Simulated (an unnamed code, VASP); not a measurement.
**CuO in VASP and in the unnamed code**

```xyz
4
Lattice="1.9910 -2.1536 0.0000 1.9910 2.1536 0.0000 0.0000 0.0000 5.1559" Properties=species:S:1:pos:R:3 pbc="T T T"
Cu    0.9955   -1.0768    0.0000
Cu    0.9955    1.0768    2.5780
O     1.9910    0.0000    1.2890
O     1.9910    0.0000    3.8669
```

Alike in both runs: task single point; functional r2SCAN; k mesh 9 × 9 × 5; occupations fermi-dirac, width 0.05 eV; no spin polarisation.

|  | VASP | unnamed code |
| --- | --- | --- |
| version | VASP 6.6.1 | unnamed code |
| potentials or method | VASP PAW PBE potentials, release 64 (Cu, O) | unnamed-code PAW |
| plane-wave cutoff (eV) | 520 | 500 |
| valence electrons in the cell | 34 | 50 |

```tsv
	VASP	unnamed code	unnamed code less VASP
gap on the k mesh at the Fermi level (eV)	none	none	-
pressure (GPa)	-4.0	-4.9	-0.89
traceless stress, the component that is largest in VASP (GPa)	0.79	0.96	+0.169
```

VASP's potentials were made for PBE, not for r2SCAN. A gap of «none» marks a metal or a gap that the smearing closes. VASP's potentials hold 34 valence electrons a cell and the unnamed code's 50, so a difference there can come from the potentials and not from the codes.

Cost of the runs:

- unnamed code: 8.2 s of wall time on 2 threads of an Arm Neoverse V2, started by `dft run input.yaml --threads 2 --pin off --max-ram 5632MiB --backend cpu --events-out ev --progress --plain --runs-dir out`.

Each run was timed once on a shared host, so it is rough. A run may also have computed things that aren't shown. The unnamed code was a development build. These times show the scale of the cost.
